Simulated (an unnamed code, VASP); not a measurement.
## One calculation of Ga, two programs

```
Ga
1.0
     1.38300   -4.02650    0.00000
     1.38300    4.02650    0.00000
    -0.11745    0.00000    3.32993
Ga
2
Direct
  0.13100 0.86900 0.75000
  0.86900 0.13100 0.25000
```

Alike in both runs: task relaxation of cell and atoms; functional RPBE; dispersion D3(BJ); k mesh 10 × 10 × 8; occupations fermi-dirac, width 0.05 eV; no spin polarisation.

```csv
,VASP,unnamed code
version,VASP 6.6.1,unnamed code
potentials or method,"VASP PAW PBE potentials, release 64 (Ga_d)",unnamed-code PAW
plane-wave cutoff (eV),600,420
valence electrons in the cell,26,26
```

The unnamed code gave:

```
gap on the k mesh at the Fermi level, each at its own relaxed structure (eV) : none
relaxed volume (Å³/atom)                                                     : 14.98
relaxed length of the cell vector where the two differ most in proportion (Å)              : 4.123
```

Question: What did VASP give for the same quantities?

Answer: gap on the k mesh at the Fermi level, each at its own relaxed structure (eV): none; relaxed volume (Å³/atom): 15.01; relaxed length of the cell vector where the two differ most in proportion (Å): 4.132.

VASP's potentials were made for PBE, not for RPBE. A gap of «none» marks a metal or a gap that the smearing closes.

Noted on VASP's run: the volume moved by over 15 %. Noted on the unnamed code's run: the volume moved by over 15 %; the plane-wave basis is chosen anew once the cell has moved, so the energies of steps on either side of that aren't comparable.

Time and hardware:

|  | VASP | unnamed code |
| --- | --- | --- |
| wall time | not given | 95 s |
| run on | 1 core | 2 threads |
| processor | Intel Xeon Platinum 8259CL (Skylake/Cascade Lake) | Intel Xeon at 2.5 GHz (Skylake/Cascade Lake) |
| launch command | `mpirun -np 1 vasp_std > vasp.out` | `dft run input.yaml --threads 2 --pin off --max-ram 5632MiB --backend cpu --events-out ev --progress --plain --runs-dir out` |

Each time is that of a single run on a shared host, so it is rough. The unnamed code's time covers its whole relaxation, of 9 steps. The unnamed code was a development build.
